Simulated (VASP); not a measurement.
# AlAs (F-43m) in VASP: single point with r2SCAN

Aim: the single point of AlAs with r2SCAN.

All numbers are computed with VASP 6.6.1; they aren't measurements. Logs are shortened: lines on timing, memory, paths and dates and some standing lists are left out, and cuts for length are marked.

## (1) The cell of the first run

Symmetry: F-43m, No. 216, cubic system. The conventional cell has a = 5.627 Å, b = 5.627 Å, c = 5.627 Å, α = 90.00°, β = 90.00°, γ = 90.00°. Al (site symmetry -43m) has 4 As at 2.44 Å within 3.2 Å. Within 3.2 Å of As (site symmetry -43m) lie 4 Al at 2.44 Å.

## (2) Single point, r2SCAN

POSCAR reads:

```
AlAs
1.0
    0.0000000000      2.8135625100      2.8135625100
    2.8135625100      0.0000000000      2.8135625100
    2.8135625100      2.8135625100      0.0000000000
Al As
1 1
Direct
    0.0000000000      0.0000000000      0.0000000000
    0.2500000000      0.2500000000      0.2500000000
```

INCAR.step1 reads:

```
SYSTEM = AlAs
PREC = Accurate
ENCUT = 550
ISMEAR = -1
SIGMA = 0.1
LREAL = .False.
LASPH = .True.
NELM = 120
NBANDS = 11
GGA = PE
ALGO = Normal
EDIFF = 1E-5
LWAVE = .True.
LCHARG = .False.
GGA_COMPAT = .False.
```

INCAR.step2 reads:

```
SYSTEM = AlAs
PREC = Accurate
ENCUT = 550
EDIFF = 1E-6
ISMEAR = -1
SIGMA = 0.1
LREAL = .False.
LASPH = .True.
NELM = 120
ALGO = Normal
ISIF = 2
LWAVE = .False.
LCHARG = .False.
METAGGA = R2SCAN
LMIXTAU = .True.
NBANDS = 11
ISTART = 1
GGA_COMPAT = .False.
```

KPOINTS reads:

```
regular mesh
0
Gamma
  8 8 8
  0 0 0
```

Potentials or basis: VASP PAW PBE potentials, release 64 (Al, As).

On the command line:

```bash
$ cat potpaw_PBE.64/Al/POTCAR potpaw_PBE.64/As/POTCAR > POTCAR
$ cp INCAR.step1 INCAR
$ mpirun -np 1 vasp_std > vasp.out
$ cp INCAR.step2 INCAR
$ mpirun -np 1 vasp_std > vasp.out
```

OUTCAR:

```text
SYSTEM = AlAs
   PREC = Accurate
   ENCUT = 550
   EDIFF = 1E-6
   ISMEAR = -1
   LREAL = .False.
   LASPH = .True.
   NELM = 120
   ISIF = 2
   METAGGA = R2SCAN
   ISTART = 1

 ion  position               nearest neighbor table
   1  0.000  0.000  0.000-   2 2.44   2 2.44   2 2.44   2 2.44
   2  0.250  0.250  0.250-   1 2.44   1 2.44   1 2.44   1 2.44

  LATTYP: Found a face centered cubic cell.
 ALAT       =     5.6271250200

  Lattice vectors:

 A1 = (   0.0000000000,   2.8135625100,   2.8135625100)
 A2 = (   2.8135625100,   0.0000000000,   2.8135625100)
 A3 = (   2.8135625100,   2.8135625100,   0.0000000000)

Analysis of symmetry for initial positions (statically):
=====================================================================
 Subroutine PRICEL returns:
 Original cell was already a primitive cell.

 Routine SETGRP: Setting up the symmetry group for a
 face centered cubic supercell.

 Subroutine GETGRP returns: Found 24 space group operations
 (whereof 24 operations were pure point group operations)
 out of a pool of 48 trial point group operations.

The static configuration has the point symmetry T_d .

Analysis of symmetry for dynamics (positions and initial velocities):
=====================================================================
 Subroutine PRICEL returns:
 Original cell was already a primitive cell.

 Routine SETGRP: Setting up the symmetry group for a
 face centered cubic supercell.

 Subroutine GETGRP returns: Found 24 space group operations
 (whereof 24 operations were pure point group operations)
 out of a pool of 48 trial point group operations.

The dynamic configuration has the point symmetry T_d .

 Subroutine INISYM returns: Found 24 space group operations
 (whereof 24 operations are pure point group operations),
 and found     1 'primitive' translations

----------------------------------------------------------------------------------------

                                     Primitive cell

  volume of cell :      44.5451

  direct lattice vectors                    reciprocal lattice vectors
     0.000000000  2.813562510  2.813562510    -0.177710642  0.177710642  0.177710642
     2.813562510  0.000000000  2.813562510     0.177710642 -0.177710642  0.177710642
     2.813562510  2.813562510  0.000000000     0.177710642  0.177710642 -0.177710642

  length of vectors
     3.978978260  3.978978260  3.978978260     0.307803861  0.307803861  0.307803861
[... 87 lines left out ...]
   ISIF   =      2    stress and relaxation
   ISYM   =      2    0-nonsym 1-usesym 2-fastsym
   POTIM  = 0.5000    time-step for ionic-motion
   TEBEG  =    0.0;   TEEND  =   0.0 temperature during run
   PSTRESS=    0.0 pullay stress
   NELECT =       8.0000    total number of electrons
   NUPDOWN=      -1.0000    fix difference up-down
   EMIN   =  10.00;   EMAX   =-10.00  energy-range for DOS
   EFERMI =   0.00;   METHOD = LEGACY
   ISMEAR =    -1;   SIGMA  =   0.10  broadening in eV -4-tet -1-fermi 0-gaus
   EFERMI_NEDOS =   21; number of points for ismear=-14 and -15
   IALGO  =     38    algorithm
   IMIX   =      4    mixing-type and parameters
     AMIX     =   0.40;   BMIX     =  1.00
     AMIX_MAG =   1.60;   BMIX_MAG =  1.00
  volume/ion in A,a.u.               =      22.27       150.30
  Fermi-wavevector in a.u.,A,eV,Ry     =   0.923645  1.745435 11.607395  0.853119
  Thomas-Fermi vector in A             =   2.049304
   LORBIT       =      0    0 simple, 1 ext, 2 COOP (PROOUT), +10 PAW based schemes
   METAGGA = R2SCAN    functional components
   LHFCALC =     F    Hartree Fock is set to
   AEXX    =    0.0000 exact exchange contribution
   IVDW    =     0    specifies the selected vdW correction
   LEPSILON=     F    determine dielectric tensor
   LRPA    =     F    only Hartree local field effects (RPA)
 non-spin polarized calculation
  energy-cutoff  :      550.00
  volume of cell :       44.55
 maximum number of plane-waves:      1323
   NGX = 15   NGY = 15   NGZ = 15

 number of electron       8.0000001 magnetization

 Free energy of the ion-electron system (eV)
  ---------------------------------------------------
  ext. energy  EPLUGINS =         0.00000000
  ---------------------------------------------------
  free energy    TOTEN  =       -22.68775769 eV

  energy without entropy =      -22.68775103  energy(sigma->0) =      -22.68775436

 E-fermi :   4.7463     XC(G=0):  -9.5201

 val. band max:        3.8184419753   @ k =   0.0000   0.0000   0.0000
 cond. band min:       5.5818647242   @ k =   0.5000   0.5000   0.0000
 fundamental gap:      1.7634227489
 Fermi energy:         4.7462508299

 k-point     1 :       0.0000    0.0000    0.0000
  band No.  band energies     occupation
      1      -8.6050      2.00000
      2       3.8184      1.99981
      3       3.8184      1.99981
      4       3.8184      1.99981
      5       6.6821      0.00000
      6       8.5636      0.00000
      7       8.5636      0.00000
      8       8.5636      0.00000
      9      13.3750      0.00000
     10      13.3750      0.00000
     11      13.6764      0.00000
[... 309 lines left out ...]
 k-point    24 :      -0.3750    0.2500    0.1250
  band No.  band energies     occupation
      1      -6.7926      2.00000
      2      -1.6167      2.00000
      3       1.0411      2.00000
      4       2.2099      2.00000
      5       7.9738      0.00000
      6       8.5536      0.00000
      7      11.1255      0.00000
      8      12.1134      0.00000
      9      12.9369      0.00000
     10      15.6774      0.00000
     11      17.1081      0.00000

 [... further k-points ...]

------------------------ aborting loop because EDIFF is reached ----------------------------------------

  FORCE on cell =-STRESS in cart. coord.  units (eV):
  Direction    XX          YY          ZZ          XY          YZ          ZX
  --------------------------------------------------------------------------------------
  -------------------------------------------------------------------------------------
  Total        0.5939904      0.5939904      0.5939904      0.0000000      0.0000000     -0.0000000
  in kB       21.3643812     21.3643812     21.3643812      0.0000000      0.0000000     -0.0000000
  external PRESSURE =      21.3643812 kB  Pullay stress =       0.0000000 kB

 VOLUME and BASIS-vectors are now :
 -----------------------------------------------------------------------------
  energy-cutoff  :      550.00
  volume of cell :       44.55
      direct lattice vectors                 reciprocal lattice vectors
     0.000000000  2.813562510  2.813562510    -0.177710642  0.177710642  0.177710642
     2.813562510  0.000000000  2.813562510     0.177710642 -0.177710642  0.177710642
     2.813562510  2.813562510  0.000000000     0.177710642  0.177710642 -0.177710642

 POSITION                                       TOTAL-FORCE (eV/Angst)
 -----------------------------------------------------------------------------------
      0.00000      0.00000      0.00000         0.000000      0.000000      0.000000
      1.40678      1.40678      1.40678        -0.000000     -0.000000     -0.000000
 -----------------------------------------------------------------------------------
    total drift:                                0.000000      0.000000      0.000000

  FREE ENERGIE OF THE ION-ELECTRON SYSTEM (eV)
  ---------------------------------------------------
  free  energy   TOTEN  =       -22.6877576865 eV

  energy  without entropy=      -22.6877510335  energy(sigma->0) =      -22.68775436
```

OSZICAR.step1:

```text
N       E                     dE             d eps       ncg     rms          rms(c)
DAV:   1     0.137593766845E+02    0.13759E+02   -0.30668E+03   646   0.574E+02
DAV:   2    -0.867466984439E+01   -0.22434E+02   -0.21763E+02   836   0.896E+01
DAV:   3    -0.957610644333E+01   -0.90144E+00   -0.89920E+00   816   0.178E+01
DAV:   4    -0.958311860811E+01   -0.70122E-02   -0.70115E-02   737   0.180E+00
DAV:   5    -0.958325630060E+01   -0.13769E-03   -0.13769E-03   788   0.247E-01    0.328E+00
DAV:   6    -0.939034853898E+01    0.19291E+00   -0.32878E-01   692   0.209E+00    0.191E+00
DAV:   7    -0.935506327006E+01    0.35285E-01   -0.17189E-01   725   0.164E+00    0.685E-01
DAV:   8    -0.935562819460E+01   -0.56492E-03   -0.11151E-02   689   0.500E-01    0.106E-01
DAV:   9    -0.935574686264E+01   -0.11867E-03   -0.39404E-04   789   0.115E-01    0.587E-02
DAV:  10    -0.935586879596E+01   -0.12193E-03   -0.16034E-04   685   0.683E-02    0.679E-03
DAV:  11    -0.935587260269E+01   -0.38067E-05   -0.18423E-05   771   0.189E-02
   1 F= -.93558726E+01 E0= -.93558554E+01  d E =-.344071E-04
```

Run time: 58 s. Hardware: 1 thread of Intel Xeon Platinum 8259CL at 2.50GHz (Skylake/Cascade Lake), shared host; peak memory 0.17 GiB.

What came out:

* Free energy: -22.6878 eV
* Pressure: 2.1 GPa
* Band gap on the k mesh: 1.76 eV (least direct gap 2.86 eV)

Caveat: the PAW data sets were made with another functional, which shifts forces and pressure a little.
